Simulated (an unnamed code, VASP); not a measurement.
# Two plane-wave programs on HfTa

```
Hf Ta
1.0
     2.56091   -5.26275    0.00000
     2.56091    5.26275    0.00000
     0.00000    0.00000    3.11046
Hf Ta
2 2
Cartesian
  2.5609 -1.2876 0.7776
  2.5609 1.2876 2.3328
  2.5609 -4.1363 0.7776
  2.5609 4.1363 2.3328
```

Alike in both runs: functional PBE; k mesh 10 × 10 × 14; occupations gaussian, width 0.1 eV; no spin polarisation.

The unnamed code relaxed the structure, and its values are those at the end. VASP's run is a single point on that final structure, the one shown.

|  | VASP | unnamed code |
| --- | --- | --- |
| version | VASP 6.6.1 | unnamed code |
| potentials or method | VASP PAW PBE potentials, release 64 (Hf_pv, Ta_pv) | scalar-relativistic, plane waves, PAW |
| plane-wave cutoff (eV) | 520 | 420 |
| valence electrons in the cell | 42 | 78 |

|  | VASP | unnamed code | unnamed code less VASP |
| --- | --- | --- | --- |
| gap on the k mesh at the Fermi level (eV) | none | none | - |
| pressure (GPa) | -0.2 | 0.0 | +0.25 |
| rms of the force components (eV/Å) | 0.007 | 0.003 | -0.0042 |

A gap of «none» marks a metal or a gap that the smearing closes. VASP's potentials hold 42 valence electrons a cell and the unnamed code's 78, so a difference there can come from the potentials and not from the codes.

Neither program's run includes spin-orbit coupling.
